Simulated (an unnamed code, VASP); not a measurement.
# Ca in VASP and in the unnamed code

INCAR

```
ALGO = Normal
EDIFF = 1E-6
ENCUT = 500
GGA = PE
GGA_COMPAT = F
ISIF = 2
ISMEAR = -1
LASPH = T
LCHARG = T
LELF = T
LREAL = F
LVHAR = T
LWAVE = F
NBANDS = 11
NELM = 120
PREC = Accurate
SIGMA = 0.02
```

KPOINTS

```
k-points
0
Gamma
  8 8 8
```

The input POSCAR:

```
Ca
1.0
    0.0000000000      2.7826758771      2.7826758771
    2.7826758771      0.0000000000      2.7826758771
    2.7826758771      2.7826758771      0.0000000000
Ca
1
Direct
    0.0000000000      0.0000000000      0.0000000000
```

Input for the unnamed code:

```yaml
crystal:
  lattice:
    - [0.0, 2.7826758771, 2.7826758771]
    - [2.7826758771, 0.0, 2.7826758771]
    - [2.7826758771, 2.7826758771, 0.0]
  atoms:
    - { symbol: Ca, position: [0.0, 0.0, 0.0] }
kpoints:
  mp_grid: { grid: [8, 8, 8] }
  band_path:
    path:
      - [0.0, 0.0, 0.0]
      - [0.5, 0.0, 0.5]
      - [0.625, 0.25, 0.625]
      - [0.375, 0.375, 0.75]
      - [0.5, 0.5, 0.5]
      - [0.5, 0.25, 0.75]
      - [0.5, 0.35, 0.65]
    npoints: 1
hamiltonian:
  xc: pbe
scf:
  occupations: { method: fermi_dirac, width: 0.02 }
  n_extra_bands: 4
output:
  forces: true
  stress: true
  eigenvalues: true
```

Alike in both runs: task single point; functional PBE; k mesh 8 × 8 × 8; occupations fermi-dirac, width 0.02 eV; no spin polarisation.

|  | VASP | unnamed code |
| --- | --- | --- |
| version | VASP 6.6.1 | unnamed code |
| potentials or method | VASP PAW PBE potentials, release 64 (Ca_sv) | plane waves, PAW |
| plane-wave cutoff (eV) | 500 | 420 |
| valence electrons in the cell | 10 | 10 |

|  | VASP | unnamed code | unnamed code less VASP |
| --- | --- | --- | --- |
| pressure (GPa) | -0.4 | -0.4 | +0.01 |

The functional is the same, so the differences come from potentials, cutoffs and numerics.

Run times:

|  | VASP | unnamed code |
| --- | --- | --- |
| wall time | not given | 0.74 s |
| run on | 1 core | 2 threads |
| processor | Intel Xeon 8481C | AMD EPYC 7R43 (Zen 3) |
| launch command | `mpirun -np 1 vasp_std > vasp.out` | `dft run input.yaml --threads 2 --pin off --max-ram 3686MiB --backend cpu --events-out ev --progress --plain --runs-dir out` |

Each run was timed once on a host shared with other jobs, which can slow it. A time includes anything else that the run computed. The unnamed code was a development build. These times show the scale of the cost.
